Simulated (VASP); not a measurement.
A run of VASP 6.6.1:

Contents of INCAR:

```
PREC = Accurate
ENCUT = 500
EDIFF = 1E-7
ISMEAR = 0
SIGMA = 0.2
LREAL = False
LASPH = True
NELM = 200
ALGO = Normal
ISIF = 3
LWAVE = False
LCHARG = False
GGA = PE
IBRION = 2
NSW = 36
EDIFFG = -0.08
GGA_COMPAT = False
NELMIN = 4
LMAXMIX = 6
```

File KPOINTS:

```
regular mesh
0
Gamma
  6 6 4
```

POSCAR

```
Dy2H
1.0
    3.0171077900      0.0000000000      0.0000000000
    0.0000000000      3.0171077900      0.0000000000
    0.0000000000      0.0000000000      5.7644292100
Dy H
2 1
Direct
    0.5000000000      0.5000000000      0.2700000100
    0.5000000000      0.5000000000      0.7299999900
    0.0000000000      0.0000000000      0.0000000000
```

Potentials or basis: VASP PAW PBE potentials, release 64 (Dy_3, H), 4f in core.

Command:

```console
$ cat potpaw_PBE.64/Dy_3/POTCAR potpaw_PBE.64/H/POTCAR > POTCAR
$ mpirun -np 1 vasp_std > vasp.out
```

Hardware: 1 thread of Intel Xeon 8481C, on a shared host.

**Question.** Estimate the wall time of this run.

**Answer.** Run time: 61 s on 1 thread of Intel Xeon 8481C, on a shared host, peak memory 0.18 GiB. Counts: scf iterations 59, k points 30, ion steps 6.
